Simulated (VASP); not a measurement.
## BiSe2: single point with PBE

The system is BiSe2.

```
CELL_PARAMETERS angstrom
3.64046 0.00000 0.00000
-1.82023 3.15273 0.00000
0.00000 0.00000 8.65819
ATOMIC_POSITIONS crystal
Bi 0.00000 0.00000 0.50000
Se 0.33333 0.66667 0.00000
Se 0.66667 0.33333 0.00000
```

```json
{
 "Program": "VASP 6.6.1",
 "Task": "single point",
 "Functional": "PBE",
 "Potentials or basis": "VASP PAW PBE potentials, release 64 (Bi_d, Se)",
 "Cutoff": "520 eV",
 "k mesh": "6 × 6 × 2",
 "Occupations": "gaussian, width 0.1 eV",
 "Spin": "no spin polarisation"
}
```

The pressure is 25.3 GPa.

Stress tensor (GPa, compression positive):
```
38.19  0.00  0.00
 0.00 38.19  0.00
 0.00  0.00 -0.40
```

Levels at points of the mesh, in eV from the Fermi level:
```csv
k point,band 11,band 12,band 13,band 14,band 15,band 16
"(0.00, 0.00, 0.00)",-6.71,-1.85,-0.37,-0.37,2.29,2.72
"(0.50, 0.00, 0.00)",-3.73,-3.49,-2.44,0.27,1.76,4.93
"(0.00, 0.00, 0.50)",-6.71,-2.21,-0.37,-0.37,2.72,3.92
"(0.50, 0.00, 0.50)",-3.74,-3.40,-2.36,0.09,1.75,3.89
```

Run time: 33 s on 1 thread of Intel(R) Xeon(R) Platinum 8488C (Sapphire Rapids), on a shared host, peak memory 0.22 GiB.

Caveat: the k points lie up to 0.36 Å⁻¹ apart; spin-orbit coupling is left out, which moves the levels of the heavy elements; this functional lacks dispersion, which binds the layers, so the pressure and a relaxed spacing across them are unreliable.
